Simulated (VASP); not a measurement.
Wanted: the native input for a VASP 6.6.1 run.

| Property | Result |
| --- | --- |
| Task | single point |
| Functional | PBE |
| Potentials or basis | VASP PAW PBE potentials, release 64 (B, As_d, N) |
| Cutoff | 520 eV |
| k mesh | 3 × 3 × 3 |
| Occupations | fermi-dirac, width 0.01 eV |
| Spin | no spin polarisation |
| Dipole correction | no |
| Further INCAR settings | LREAL = Auto; ALGO = Normal; EDIFF = 1e-06; NBANDS = 146 |

The structure of B27AsN26 (a cell with a defect) lies in POSCAR:

```
B27AsN26
1.0
    0.0000000000      5.4225000000      5.4225000000
    5.4225000000      0.0000000000      5.4225000000
    5.4225000000      5.4225000000      0.0000000000
B As N
27 1 26
Direct
   -0.0126951983     -0.0126951983     -0.0126951983
   -0.0126951983     -0.0126951983      0.3714189283
    0.0007159245      0.0007159245      0.6659507422
   -0.0126951983      0.3714189283     -0.0126951983
   -0.0006352186      0.3340207313      0.3340207313
   -0.0006352186      0.3340207313      0.6659270893
    0.0007159245      0.6659507422      0.0007159245
   -0.0006352186      0.6659270893      0.3340207313
    0.0007159245      0.6659507422      0.6659507422
    0.3714189283     -0.0126951983     -0.0126951983
    0.3340207313     -0.0006352186      0.3340207313
    0.3340207313     -0.0006352186      0.6659270893
    0.3340207313      0.3340207313     -0.0006352186
    0.3333333333      0.3333333333      0.3333333333
    0.3340207313      0.3340207313      0.6659270893
    0.3340207313      0.6659270893     -0.0006352186
    0.3340207313      0.6659270893      0.3340207313
    0.3329072722      0.6668086871      0.6668086871
    0.6659507422      0.0007159245      0.0007159245
    0.6659270893     -0.0006352186      0.3340207313
    0.6659507422      0.0007159245      0.6659507422
    0.6659270893      0.3340207313     -0.0006352186
    0.6659270893      0.3340207313      0.3340207313
    0.6668086871      0.3329072722      0.6668086871
    0.6659507422      0.6659507422      0.0007159245
    0.6668086871      0.6668086871      0.3329072722
    0.6668086871      0.6668086871      0.6668086871
    0.0833333333      0.0833333333      0.0833333333
    0.0828423160      0.0828423160      0.4239054515
    0.0828423160      0.0828423160      0.7437432499
    0.0828423160      0.4239054515      0.0828423160
    0.0831855200      0.4167159378      0.4167159378
    0.0828423160      0.4239054515      0.7437432499
    0.0828423160      0.7437432499      0.0828423160
    0.0828423160      0.7437432499      0.4239054515
    0.0836042206      0.7499097042      0.7499097042
    0.4239054515      0.0828423160      0.0828423160
    0.4167159378      0.0831855200      0.4167159378
    0.4239054515      0.0828423160      0.7437432499
    0.4167159378      0.4167159378      0.0831855200
    0.4167159378      0.4167159378      0.4167159378
    0.4167636161      0.4167636161      0.7499030506
    0.4239054515      0.7437432499      0.0828423160
    0.4167636161      0.7499030506      0.4167636161
    0.4167636161      0.7499030506      0.7499030506
    0.7437432499      0.0828423160      0.0828423160
    0.7437432499      0.0828423160      0.4239054515
    0.7499097042      0.0836042206      0.7499097042
    0.7437432499      0.4239054515      0.0828423160
    0.7499030506      0.4167636161      0.4167636161
    0.7499030506      0.4167636161      0.7499030506
    0.7499097042      0.7499097042      0.0836042206
    0.7499030506      0.7499030506      0.4167636161
    0.7499097042      0.7499097042      0.7499097042
```

The input as run:

INCAR

```
PREC = Accurate
ENCUT = 520
EDIFF = 1E-6
ISMEAR = -1
SIGMA = 0.01
LREAL = Auto
LASPH = True
NELM = 120
ALGO = Normal
ISIF = 2
LWAVE = False
LCHARG = False
GGA = PE
NBANDS = 146
GGA_COMPAT = False
```

KPOINTS

```
regular mesh
0
Gamma
  3 3 3
```

Potentials or basis: VASP PAW PBE potentials, release 64 (B, As_d, N).

Run with:

```console
$ cat potpaw_PBE.64/B/POTCAR potpaw_PBE.64/As_d/POTCAR potpaw_PBE.64/N/POTCAR > POTCAR
$ mpirun -np 1 vasp_std > vasp.out
```

It gave:

```json
{
  "Pressure": "19.8 GPa",
  "Largest force": "0.043 eV/Å",
  "Band gap on the k mesh": "3.32 eV"
}
```

Run time: 5.3 min on 1 thread of Intel(R) Xeon(R) 6975P-C (Granite Rapids), on a shared host, peak memory 0.56 GiB.
